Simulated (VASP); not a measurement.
# VN2 (I4/mcm) in VASP: notebook

The runs below take VN2 through single point, with PBE.

Everything below comes from runs of VASP 6.6.1. Logs are shortened: lines on timing, memory, paths and dates and some standing lists are left out, and cuts for length are marked.

### 1 The cell of the first run

The structure is tetragonal, space group I4/mcm (No. 140). Conventional cell: a = 4.522 Å, b = 4.522 Å, c = 4.968 Å, α = 90.00°, β = 90.00°, γ = 90.00°. Within 2.9 Å of V (site symmetry 422) lie 8 N at 2.20 Å and 2 V at 2.48 Å. Within 1.9 Å of N (site symmetry m2m) lie 1 N at 1.45 Å.

### 2 Single point, PBE (strain +0.050 along x and y, +0.000 along z)

File INCAR:

```
ALGO = Normal ; EDIFF = 1E-6
ENCUT = 520 ; GGA = PE
ISIF = 2 ; ISMEAR = 0
LASPH = T ; LCHARG = T
LELF = T ; LREAL = F
LVHAR = T ; LWAVE = F
NBANDS = 32 ; NELM = 80
PREC = Accurate ; SIGMA = 0.15
```

File KPOINTS:

```
k-points
0
Gamma
  16 16 16
```

File POSCAR:

```
VN2
1.0
   -2.2610164389      2.2610164389      2.4842410755
    2.2610164389     -2.2610164389      2.4842410755
    2.2610164389      2.2610164389     -2.4842410755
V N
2 4
Direct
    0.2500000000      0.2500000000      0.0000000000
    0.7500000000      0.7500000000      0.0000000000
    0.1135731475      0.6135731475      0.7271462950
    0.6135731475      0.8864268525      0.5000000000
    0.8864268525      0.3864268525      0.2728537050
    0.3864268525      0.1135731475      0.5000000000
```

Potentials or basis: VASP PAW PBE potentials, release 64 (V_sv, N).

Run with:

```bash
$ cat potpaw_PBE.64/V_sv/POTCAR potpaw_PBE.64/N/POTCAR > POTCAR
$ mpirun -np 1 vasp_std > vasp.out
```

OUTCAR:

```text
EDIFF = 1E-6
   ENCUT = 520
   GGA = PE
   ISIF = 2
   ISMEAR = 0
   LASPH = T
   LREAL = F
   NELM = 80
   PREC = Accurate

 ion  position               nearest neighbor table
   1  0.250  0.250  0.000-   5 2.20   4 2.20   3 2.20   5 2.20   6 2.20   6 2.20   3 2.20   4 2.20
                             2 2.48   2 2.48
   2  0.750  0.750  0.000-   6 2.20   5 2.20   3 2.20   4 2.20   5 2.20   4 2.20   6 2.20   3 2.20
                             1 2.48   1 2.48
   3  0.114  0.614  0.727-   5 1.45   1 2.20   1 2.20   2 2.20   2 2.20
   4  0.614  0.886  0.500-   6 1.45   2 2.20   1 2.20   2 2.20   1 2.20
   5  0.886  0.386  0.273-   3 1.45   2 2.20   1 2.20   2 2.20   1 2.20
   6  0.386  0.114  0.500-   4 1.45   1 2.20   2 2.20   1 2.20   2 2.20

  LATTYP: Found a body centered tetragonal cell.
 ALAT       =     4.5220328778
 C/A-ratio  =     1.0987275602

  Lattice vectors:

 A1 = (  -2.2610164389,   2.2610164389,   2.4842410755)
 A2 = (   2.2610164389,  -2.2610164389,   2.4842410755)
 A3 = (   2.2610164389,   2.2610164389,  -2.4842410755)

Analysis of symmetry for initial positions (statically):
=====================================================================
 Subroutine PRICEL returns:
 Original cell was already a primitive cell.

 Routine SETGRP: Setting up the symmetry group for a
 body centered tetragonal supercell.

 Subroutine GETGRP returns: Found 16 space group operations
 (whereof  8 operations were pure point group operations)
 out of a pool of 16 trial point group operations.

The static configuration has the point symmetry C_4h.
 The point group associated with its full space group is D_4h.

Analysis of symmetry for dynamics (positions and initial velocities):
=====================================================================
 Subroutine PRICEL returns:
 Original cell was already a primitive cell.

 Routine SETGRP: Setting up the symmetry group for a
 body centered tetragonal supercell.

 Subroutine GETGRP returns: Found 16 space group operations
 (whereof  8 operations were pure point group operations)
 out of a pool of 16 trial point group operations.

The dynamic configuration has the point symmetry C_4h.
 The point group associated with its full space group is D_4h.

 Subroutine INISYM returns: Found 16 space group operations
 (whereof  8 operations are pure point group operations),
 and found     1 'primitive' translations

----------------------------------------------------------------------------------------

                                     Primitive cell

  volume of cell :      50.7997

  direct lattice vectors                    reciprocal lattice vectors
    -2.261016439  2.261016439  2.484241075     0.000000000  0.221139480  0.201268711
     2.261016439 -2.261016439  2.484241075     0.221139480  0.000000000  0.201268711
     2.261016439  2.261016439 -2.484241075     0.221139480  0.221139480  0.000000000

  length of vectors
     4.049178237  4.049178237  4.049178237     0.299017999  0.299017999  0.312738452

  position of ions in fractional coordinates (direct lattice)
     0.250000000  0.250000000  0.000000000
     0.750000000  0.750000000  0.000000000
     0.113573147  0.613573147  0.727146295
     0.613573147  0.886426853  0.500000000
     0.886426853  0.386426853  0.272853705
     0.386426853  0.113573147  0.500000000

  ion indices of the primitive-cell ions
   primitive index   ion index
                 1           1
                 2           2
                 3           3
                 4           4
                 5           5
                 6           6

----------------------------------------------------------------------------------------

 KPOINTS: k-points

Automatic generation of k-mesh.
 Grid dimensions read from file:
 generate k-points for:   16   16   16

 Generating k-lattice:

  Cartesian coordinates                     Fractional coordinates (reciprocal lattice)
     0.000000000  0.013821218  0.012579294     0.062500000  0.000000000 -0.000000000
     0.013821218  0.000000000  0.012579294     0.000000000  0.062500000 -0.000000000
     0.013821218  0.013821218  0.000000000     0.000000000  0.000000000  0.062500000

  Length of vectors
     0.018688625  0.018688625  0.019546153

  Shift w.r.t. Gamma in fractional coordinates (k-lattice)
     0.000000000  0.000000000  0.000000000

 Subroutine IBZKPT returns following result:
 ===========================================

 Found    349 irreducible k-points:

 Following reciprocal coordinates:
            Coordinates               Weight
  0.000000  0.000000  0.000000      1.000000
  0.062500  0.000000  0.000000      8.000000
  0.125000  0.000000  0.000000      8.000000
  0.187500  0.000000 -0.000000      8.000000
  0.250000  0.000000  0.000000      8.000000
  0.312500 -0.000000  0.000000      8.000000
[... 16 lines left out ...]
 -0.125000  0.062500  0.000000     16.000000
 -0.062500  0.062500  0.000000      4.000000
 [... further k-points ...]
   k-points           NKPTS =    349   k-points in BZ     NKDIM =    349   number of bands    NBANDS=     32
   number of dos      NEDOS =    301   number of ions     NIONS =      6
   total plane-waves  NPLWV =  27000
   dimension x,y,z NGX =    30 NGY =   30 NGZ =   30
   dimension x,y,z NGXF=    60 NGYF=   60 NGZF=   60
   ions per type =               2   4
   NGX,Y,Z   is equivalent  to a cutoff of  12.32, 12.32, 12.32 a.u.
   NGXF,Y,Z  is equivalent  to a cutoff of  24.63, 24.63, 24.63 a.u.
 SYSTEM =  unknown system
   PREC   = accura    normal or accurate (medium, high low for compatibility)
   ISTART =      0    job   : 0-new  1-cont  2-samecut
   ICHARG =      2    charge: 1-file 2-atom 10-const
   ISPIN  =      1    spin polarized calculation?
   LNONCOLLINEAR =      F non collinear calculations
   LSORBIT =      F    spin-orbit coupling
   LASPH  =      T    aspherical Exc in radial PAW
   ENCUT  =  520.0 eV  38.22 Ry    6.18 a.u.   7.53  7.53  7.53*2*pi/ulx,y,z
   NELM   =     80;   NELMIN=  2; NELMDL= -5     # of ELM steps
   EDIFF  = 0.1E-05   stopping-criterion for ELM
   LREAL  =      F    real-space projection
   EDIFFG = 0.1E-04   stopping-criterion for IOM
   NSW    =      0    number of steps for IOM
   IBRION =     -1    ionic relax: 0-MD 1-quasi-New 2-CG
   NFREE  =      0    steps in history (QN), initial steepest desc. (CG)
   ISIF   =      2    stress and relaxation
   ISYM   =      2    0-nonsym 1-usesym 2-fastsym
   POTIM  = 0.5000    time-step for ionic-motion
   TEBEG  =    0.0;   TEEND  =   0.0 temperature during run
   PSTRESS=    0.0 pullay stress
   NELECT =      46.0000    total number of electrons
   NUPDOWN=      -1.0000    fix difference up-down
   EMIN   =  10.00;   EMAX   =-10.00  energy-range for DOS
   EFERMI =   0.00;   METHOD = LEGACY
   ISMEAR =     0;   SIGMA  =   0.15  broadening in eV -4-tet -1-fermi 0-gaus
   EFERMI_NEDOS =   21; number of points for ismear=-14 and -15
   IALGO  =     38    algorithm
   IMIX   =      4    mixing-type and parameters
     AMIX     =   0.40;   BMIX     =  1.00
     AMIX_MAG =   1.60;   BMIX_MAG =  1.00
  volume/ion in A,a.u.               =       8.47        57.14
  Fermi-wavevector in a.u.,A,eV,Ry     =   1.583824  2.992994 34.130214  2.508500
  Thomas-Fermi vector in A             =   2.683536
   LORBIT       =      0    0 simple, 1 ext, 2 COOP (PROOUT), +10 PAW based schemes
   GGA     = PE    functional components
   LHFCALC =     F    Hartree Fock is set to
   AEXX    =    0.0000 exact exchange contribution
   IVDW    =     0    specifies the selected vdW correction
   LEPSILON=     F    determine dielectric tensor
   LRPA    =     F    only Hartree local field effects (RPA)
 non-spin polarized calculation
 Gauss-broadening in eV      SIGMA  =   0.15
  energy-cutoff  :      520.00
  volume of cell :       50.80
 maximum number of plane-waves:      1391
   NGX = 15   NGY = 15   NGZ = 15

 number of electron      45.9999982 magnetization

 Free energy of the ion-electron system (eV)
  ---------------------------------------------------
  ext. energy  EPLUGINS =         0.00000000
  ---------------------------------------------------
  free energy    TOTEN  =       -52.80290408 eV

  energy without entropy =      -52.78038739  energy(sigma->0) =      -52.79164573

 E-fermi :   9.7673     XC(G=0): -13.1079

 val. band max:        9.7604652477   @ k =   0.5000   0.3125   0.0625
 cond. band min:       9.7709771761   @ k =   0.4375   0.3750   0.0625
 fundamental gap:      0.0105119284
 Fermi energy:         9.7673469278

 k-point     1 :       0.0000    0.0000    0.0000
  band No.  band energies     occupation
      1     -55.7271      2.00000
      2     -55.5802      2.00000
      3     -29.7790      2.00000
      4     -29.5699      2.00000
      5     -29.5699      2.00000
      6     -29.5296      2.00000
[... 24 lines left out ...]
     31      11.7791      0.00000
     32      13.8983      0.00000

 k-point     2 :       0.0625    0.0000    0.0000
  band No.  band energies     occupation
      1     -55.7257      2.00000
      2     -55.5816      2.00000
      3     -29.7713      2.00000
      4     -29.5698      2.00000
      5     -29.5697      2.00000
      6     -29.5303      2.00000
[... 24 lines left out ...]
     31      11.8286      0.00000
     32      13.8446      0.00000

 k-point     3 :       0.1250    0.0000    0.0000
  band No.  band energies     occupation
      1     -55.7215      2.00000
      2     -55.5858      2.00000
      3     -29.7483      2.00000
      4     -29.5697      2.00000
      5     -29.5691      2.00000
      6     -29.5322      2.00000
[... 24 lines left out ...]
     31      11.9979      0.00000
     32      13.6886      0.00000

 k-point     4 :       0.1875    0.0000   -0.0000
  band No.  band energies     occupation
      1     -55.7147      2.00000
      2     -55.5926      2.00000
      3     -29.7109      2.00000
      4     -29.5693      2.00000
      5     -29.5681      2.00000
      6     -29.5352      2.00000
[... 24 lines left out ...]
     31      12.1839      0.00000
     32      13.4468      0.00000

 k-point     5 :       0.2500    0.0000    0.0000
  band No.  band energies     occupation
      1     -55.7056      2.00000
      2     -55.6017      2.00000
      3     -29.6602      2.00000
      4     -29.5685      2.00000
      5     -29.5665      2.00000
      6     -29.5391      2.00000
[... 584 lines left out ...]
     31      12.3571      0.00000
     32      13.2108      0.00000

 k-point    22 :      -0.1875    0.0625    0.0000
  band No.  band energies     occupation
      1     -55.7207      2.00000
      2     -55.5865      2.00000
      3     -29.7503      2.00000
      4     -29.5811      2.00000
      5     -29.5683      2.00000
      6     -29.5333      2.00000
[... 24 lines left out ...]
     31      12.2041      0.00000
     32      13.4862      0.00000

 k-point    23 :      -0.1250    0.0625    0.0000
  band No.  band energies     occupation
      1     -55.7252      2.00000
      2     -55.5821      2.00000
      3     -29.7727      2.00000
      4     -29.5779      2.00000
      5     -29.5690      2.00000
      6     -29.5311      2.00000
[... 24 lines left out ...]
     31      12.0052      0.00000
     32      13.6987      0.00000

 k-point    24 :      -0.0625    0.0625    0.0000
  band No.  band energies     occupation
      1     -55.7268      2.00000
      2     -55.5805      2.00000
      3     -29.7797      2.00000
      4     -29.5740      2.00000
      5     -29.5695      2.00000
      6     -29.5301      2.00000
[... 24 lines left out ...]
     31      11.8578      0.00000
     32      13.8222      0.00000

 [... further k-points ...]

------------------------ aborting loop because EDIFF is reached ----------------------------------------

  FORCE on cell =-STRESS in cart. coord.  units (eV):
  Direction    XX          YY          ZZ          XY          YZ          ZX
  --------------------------------------------------------------------------------------
  -------------------------------------------------------------------------------------
  Total      -11.4760533    -11.4760533     -2.3824114      0.0000000      0.0000000      0.0000000
  in kB     -361.9444904   -361.9444904    -75.1391318      0.0000000      0.0000000      0.0000000
  external PRESSURE =    -266.3427042 kB  Pullay stress =       0.0000000 kB

 VOLUME and BASIS-vectors are now :
 -----------------------------------------------------------------------------
  energy-cutoff  :      520.00
  volume of cell :       50.80
      direct lattice vectors                 reciprocal lattice vectors
    -2.261016439  2.261016439  2.484241075     0.000000000  0.221139480  0.201268711
     2.261016439 -2.261016439  2.484241075     0.221139480  0.000000000  0.201268711
     2.261016439  2.261016439 -2.484241075     0.221139480  0.221139480  0.000000000

 POSITION                                       TOTAL-FORCE (eV/Angst)
 -----------------------------------------------------------------------------------
      0.00000      0.00000      1.24212        -0.000000     -0.000000     -0.000000
      0.00000      0.00000      3.72636         0.000000     -0.000000     -0.000000
      2.77460      0.51358     -0.00000        -0.496720     -0.496720     -0.000000
      1.74743      0.51358      2.48424         0.496720     -0.496720     -0.000000
     -0.51358      1.74743      2.48424         0.496720      0.496720      0.000000
      0.51358      1.74743      0.00000        -0.496720      0.496720     -0.000000
 -----------------------------------------------------------------------------------
    total drift:                                0.000000     -0.000000      0.000000

  FREE ENERGIE OF THE ION-ELECTRON SYSTEM (eV)
  ---------------------------------------------------
  free  energy   TOTEN  =       -52.8029040767 eV

  energy  without entropy=      -52.7803873907  energy(sigma->0) =      -52.79164573
```

Wall time 4.2 min (1 thread of Intel Xeon 6975P-C (Granite Rapids), shared host); peak memory 0.51 GiB.

What came out:

| Quantity | Value |
| --- | --- |
| Free energy | -52.8029 eV |
| Pressure | -26.6 GPa |
| Largest force | 0.702 eV/Å |
| Band gap on the k mesh | zero (bands 23 and 24 overlap by 0.43 eV) |

Forces in eV/Å, atoms in the order of the input:
```
V    0.000  0.000  0.000
V    0.000  0.000  0.000
N   -0.497 -0.497  0.000
N    0.497 -0.497  0.000
N    0.497  0.497  0.000
N   -0.497  0.497  0.000
```

Stress tensor (GPa, compression positive):
```
-36.19   0.00   0.00
  0.00 -36.19   0.00
  0.00   0.00  -7.51
```

Caveat: the cell differs from its parent crystal (strain +0.050 along x and y, +0.000 along z); the stress differs along the axes, from -36 to -8 GPa; the run has no spin polarisation.

### 3 Single point, PBE (strain +0.025 along x and y, +0.050 along z)

File INCAR:

```
SYSTEM = VN2
PREC = Accurate
ENCUT = 520
EDIFF = 1E-7
ISMEAR = 0
SIGMA = 0.15
LREAL = .False.
LASPH = .True.
NELM = 60
ALGO = Normal
ISIF = 2
LWAVE = .False.
LCHARG = .True.
GGA = PE
LELF = .True.
LVHAR = .True.
NBANDS = 32
```

File KPOINTS:

```
regular mesh
0
Gamma
  16 16 16
  0 0 0
```

Edit POSCAR of step 2 so:

```diff
@@ -2,5 +2,5 @@
 1.0
-   -2.2610164389      2.2610164389      2.4842410755
-    2.2610164389     -2.2610164389      2.4842410755
-    2.2610164389      2.2610164389     -2.4842410755
+   -2.2071827141      2.2071827141      2.6084531293
+    2.2071827141     -2.2071827141      2.6084531293
+    2.2071827141      2.2071827141     -2.6084531293
 V N
```

Potentials or basis: VASP PAW PBE potentials, release 64 (V_sv, N).

Run with:

```bash
$ cat potpaw_PBE.64/V_sv/POTCAR potpaw_PBE.64/N/POTCAR > POTCAR
$ mpirun -np 1 vasp_std > vasp.out
```

Run time: 4.2 min. Hardware: 1 thread of Intel Xeon 6975P-C (Granite Rapids), shared host; peak memory 0.51 GiB.

Results (log left out):

```
Free energy            : -52.9655 eV
Pressure               : -24.7 GPa
Largest force          : 0.619 eV/Å
Band gap on the k mesh : zero (bands 23 and 24 overlap by 0.31 eV)
```

Forces in eV/Å, atoms in the order of the input:
```
V    0.000  0.000  0.000
V    0.000  0.000  0.000
N   -0.437 -0.437  0.000
N    0.437 -0.437  0.000
N    0.437  0.437  0.000
N   -0.437  0.437  0.000
```

Stress tensor (GPa, compression positive):
```
-23.29   0.00   0.00
  0.00 -23.29   0.00
  0.00   0.00 -27.51
```

Levels at points of the mesh, in eV from the Fermi level:
```tsv
k point	band 20	band 21	band 22	band 23	band 24	band 25	band 26	band 27
(0.00, 0.00, 0.00)	-2.48	-2.25	-2.25	-2.15	0.69	0.80	0.80	0.98
(0.50, 0.00, 0.00)	-2.94	-2.74	-2.74	0.17	0.17	0.63	0.63	0.84
(0.50, 0.50, 0.00)	-4.17	-2.37	-2.18	-1.08	0.03	0.66	0.99	1.49
(0.50, 0.50, 0.50)	-1.92	-1.92	-0.22	-0.15	-0.07	0.05	0.06	1.66
```

Caveat: the cell differs from its parent crystal (strain +0.025 along x and y, +0.050 along z); the cell stands under tension; the run has no spin polarisation.
